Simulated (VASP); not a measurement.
Si7Ge: single point with r2SCAN

Si7Ge:

```xyz
8
Lattice="5.4132 0.0000 0.0000 0.0000 5.4132 0.0000 0.0000 0.0000 5.4132" Properties=species:S:1:pos:R:3 pbc="T T T"
Si    1.3668    1.3668    1.3668
Si    0.0000    2.7066    2.7066
Si    2.7066    2.7066    0.0000
Si    2.7066    0.0000    2.7066
Si    4.0464    1.3668    4.0464
Si    4.0464    4.0464    1.3668
Si    1.3668    4.0464    4.0464
Ge    0.0000    0.0000    0.0000
```

```json
{
 "Program": "VASP 6.6.1",
 "Task": "single point",
 "Functional": "r2SCAN",
 "Potentials or basis": "VASP PAW PBE potentials, release 64 (Si, Ge_d)",
 "Cutoff": "520 eV",
 "k mesh": "4 × 4 × 4",
 "Occupations": "gaussian, width 0.01 eV",
 "Spin": "no spin polarisation"
}
```

The pressure is 2.9 GPa and the largest force is 0.006 eV/Å. The band gap on the k mesh is 0.54 eV.

Forces in eV/Å, atoms in the order of the input:
```
Si   0.004  0.004  0.004
Si   0.000  0.000  0.000
Si   0.000  0.000  0.000
Si   0.000  0.000  0.000
Si  -0.004  0.004 -0.004
Si  -0.004 -0.004  0.004
Si   0.004 -0.004 -0.004
Ge   0.000  0.000  0.000
```

Levels at points of the mesh, in eV from the valence-band top:
```csv
k point,band 18,band 19,band 20,band 21,band 22,band 23,band 24,band 25
"(0.00, 0.00, 0.00)",-3.09,0.00,0.00,0.00,0.54,0.94,0.94,0.94
"(0.50, 0.00, 0.00)",-2.12,-2.12,-2.00,-2.00,1.21,1.38,3.43,3.45
"(0.50, 0.50, 0.00)",-1.59,-1.46,-1.39,-1.39,2.62,2.62,2.73,2.89
"(0.50, 0.50, 0.50)",-1.38,-1.19,-1.19,-1.19,1.44,1.93,1.93,1.93
```

Wall time 85 s on 1 thread of AMD EPYC 9R45 96-Core Processor (Zen 5), with other jobs on the host, peak memory 0.24 GiB.

Caveat: the PAW data sets were made with another functional, which shifts forces and pressure a little. A k mesh can miss the band edges.
